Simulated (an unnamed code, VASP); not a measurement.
## Two plane-wave programs on Ta3Ti

```
Ti Ta
1.0
     0.00000    3.12974    3.12974
     3.12974    0.00000    3.12974
     3.12974    3.12974    0.00000
Ti Ta
1 3
Cartesian
  0.0000 0.0000 0.0000
  1.5649 1.5649 1.5649
  4.6946 4.6946 4.6946
  3.1297 3.1297 3.1297
```

Change from the starting cell: species swapped into the NdCd3 type (Fm-3m, No. 225).

Alike in both runs: task relaxation of cell and atoms; functional PBE; k mesh 6 × 6 × 6; occupations gaussian, width 0.1 eV; no spin polarisation.

|  | VASP | unnamed code |
| --- | --- | --- |
| version | VASP 6.6.1 | unnamed code |
| potentials or method | VASP PAW PBE potentials, release 64 (Ti_sv, Ta_pv), cutoff 600 eV | scalar-relativistic, plane waves, PAW |
| valence electrons in the cell | 45 | 51 |

|  | VASP | unnamed code | unnamed code less VASP |
| --- | --- | --- | --- |
| gap on the k mesh at the Fermi level, each at its own relaxed structure (eV) | none | none | - |
| relaxed volume (Å³/atom) | 17.99 | 17.98 | -0.014 |
| relaxed cell length with the largest relative difference (Å) | 4.669 | 4.668 | -0.0012 |

A gap of «none» marks a metal or a gap that the smearing closes. VASP's potentials hold 45 valence electrons a cell and the unnamed code's 51, so a difference there can come from the potentials and not from the codes.

Spin-orbit coupling is off throughout. Noted on VASP's run: the volume moved by over 15 %.

Cost of the runs:

|  | VASP | unnamed code |
| --- | --- | --- |
| wall time | not given | 12 s |
| run on | 1 core | 1 thread |
| processor | Intel Xeon 8259CL | Arm Neoverse V1 |
| launch command | `mpirun -np 1 vasp_std > vasp.out` | `dft run input.yaml --threads 1 --pin off --max-ram 2560MiB --backend cpu --events-out ev --progress --plain --runs-dir out` |

Each run was timed once on a host shared with other jobs, which can slow it. The unnamed code's time covers its whole relaxation, of 5 steps. The unnamed code was a development build.
